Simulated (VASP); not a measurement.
# Cd: single point with BLYP

Crystal: Cd.

```
Cd
1.0
     0.00000    3.39053    3.39053
     3.39053    0.00000    3.39053
     3.39053    3.39053    0.00000
Cd
2
Direct
  0.12500 0.12500 0.12500
  0.87500 0.87500 0.87500
```

This isn't the form of Cd at room conditions, which is hcp.

| Item | Value |
| --- | --- |
| Program | VASP 6.6.1 |
| Task | single point |
| Functional | BLYP |
| Potentials or basis | VASP PAW PBE potentials, release 64 (Cd) |
| Cutoff | 520 eV |
| k mesh | 9 × 9 × 9 |
| Occupations | fermi-dirac, width 0.1 eV |
| Spin | no spin polarisation |
| Dipole correction | no |
| Further INCAR settings | ALGO = Normal; EDIFF = 1e-07; NBANDS = 19 |

| Quantity | Value |
| --- | --- |
| Pressure | 1.2 GPa |
| Band gap on the k mesh | zero (bands 12 and 13 overlap by 4.30 eV) |

Levels at points of the mesh, in eV from the Fermi level:
```csv
k point,band 9,band 10,band 11,band 12,band 13,band 14,band 15,band 16
"(0.00, 0.00, 0.00)",-8.37,-8.37,-6.21,4.00,4.00,4.00,4.18,5.22
```

It took 23 s on 1 thread of Intel Xeon 8481C, with other jobs on the host, peak memory 0.22 GiB.

Caveat: the PAW data sets were made with another functional, which shifts forces and pressure a little.
